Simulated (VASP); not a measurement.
Here is a VASP 6.6.1 calculation.

Contents of INCAR:

```
ALGO     = Normal         # electronic algorithm
EDIFF    = 1E-7           # SCF threshold, eV
ENCUT    = 520            # plane-wave cutoff, eV
GGA      = PE             # functional
ISIF     = 2              # what is computed and relaxed
ISMEAR   = 0              # smearing method
ISPIN    = 2              # spin polarisation
IVDW     = 12             # dispersion correction
LASPH    = True           # aspherical terms in the spheres
LCHARG   = True           # write CHGCAR
LELF     = True           # ELF
LMAXMIX  = 4              # l up to which the mixer works
LORBIT   = 11             # projections on sites
LREAL    = False          # projectors in reciprocal space
LVHAR    = True         
LWAVE    = False          # write WAVECAR
MAGMOM   = 0.05 0 0       # initial moments
NBANDS   = 24             # bands
NELM     = 150            # most SCF steps
PREC     = Accurate       # precision mode
SIGMA    = 0.05           # smearing width, eV
```

KPOINTS

```
k-points
0
Gamma
  8 8 8
```

The input POSCAR:

```
MoS2
1.0
    1.5809538822      0.9127641495      6.0522604667
   -1.5809538822      0.9127641495      6.0522604667
    0.0000000000     -1.8255282990      6.0522604667
Mo S
1 2
Direct
    0.0000000000      0.0000000000      0.0000000000
    0.7543044208      0.7543044208      0.7543044208
    0.2456955792      0.2456955792      0.2456955792
```

Potentials or basis: VASP PAW PBE potentials, release 64 (Mo_sv, S).

The run is started by

```bash
$ cat potpaw_PBE.64/Mo_sv/POTCAR potpaw_PBE.64/S/POTCAR > POTCAR
$ mpirun -np 1 vasp_std > vasp.out
```

Predict the band gap on the k mesh.

zero (filled and empty bands overlap).

What does it give for the largest force?

0.013 eV/Å.

What does it give for the dispersion energy per atom?

-0.434 eV.

Forces on the atoms (eV/Å):
```
Mo   0.000  0.000  0.000
S    0.000  0.000 -0.013
S    0.000  0.000  0.013
```

Caveat: three body term missing.

Time and hardware: the PBE+D3(BJ) single point behind this (3 atoms in its input) took 5.3 min of wall time on one MPI rank of AMD EPYC 9R45 (Zen 5). The host was shared, so the time is rough.
